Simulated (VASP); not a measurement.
Input of a VASP 6.6.1 run:

File POSCAR:

```
TaN
1.0
    0.0000000000      2.1790000000      2.1790000000
    2.1790000000      0.0000000000      2.1790000000
    2.1790000000      2.1790000000      0.0000000000
Ta N
1 1
Direct
    0.5000000000      0.5000000000      0.5000000000
    0.0000000000      0.0000000000      0.0000000000
```

The input INCAR.step1:

```
SYSTEM = TaN
PREC = Accurate
ENCUT = 660
ISMEAR = 1
SIGMA = 0.3
LREAL = .FALSE.
LASPH = .TRUE.
NELM = 120
NBANDS = 15
GGA = PE
ALGO = Normal
EDIFF = 1E-5
LWAVE = .TRUE.
LCHARG = .FALSE.
GGA_COMPAT = .FALSE.
```

File INCAR.step2:

```
SYSTEM = TaN
PREC = Accurate
ENCUT = 660
EDIFF = 1E-6
ISMEAR = 1
SIGMA = 0.3
LREAL = .FALSE.
LASPH = .TRUE.
NELM = 120
ALGO = Normal
ISIF = 2
LWAVE = .FALSE.
LCHARG = .FALSE.
METAGGA = R2SCAN
LMIXTAU = .TRUE.
NBANDS = 15
ISTART = 1
GGA_COMPAT = .FALSE.
```

KPOINTS

```
regular mesh
0
G
  12 12 12
  0 0 0
```

Potentials or basis: VASP PAW PBE potentials, release 64 (Ta_pv, N).

The run is started by

```sh
$ cat potpaw_PBE.64/Ta_pv/POTCAR potpaw_PBE.64/N/POTCAR > POTCAR
$ cp INCAR.step1 INCAR
$ mpirun -np 1 vasp_std > vasp.out
$ cp INCAR.step2 INCAR
$ mpirun -np 1 vasp_std > vasp.out
```

Question: Estimate the pressure.

Answer: 12.0 GPa.

Question: Predict the band gap on the k mesh.

Answer: Zero (bands 8 and 9 overlap by 4.26 eV).

Caveat: the cell stands under pressure; the PAW data sets were made with another functional, which shifts forces and pressure a little; spin-orbit coupling is left out, which moves the levels of the heavy elements.

Run time: the r2SCAN single point behind this (2 atoms in its input) needed 1.7 min (wall time) on one MPI rank of Intel Xeon 8481C. The host was shared with other jobs, which can slow a run.
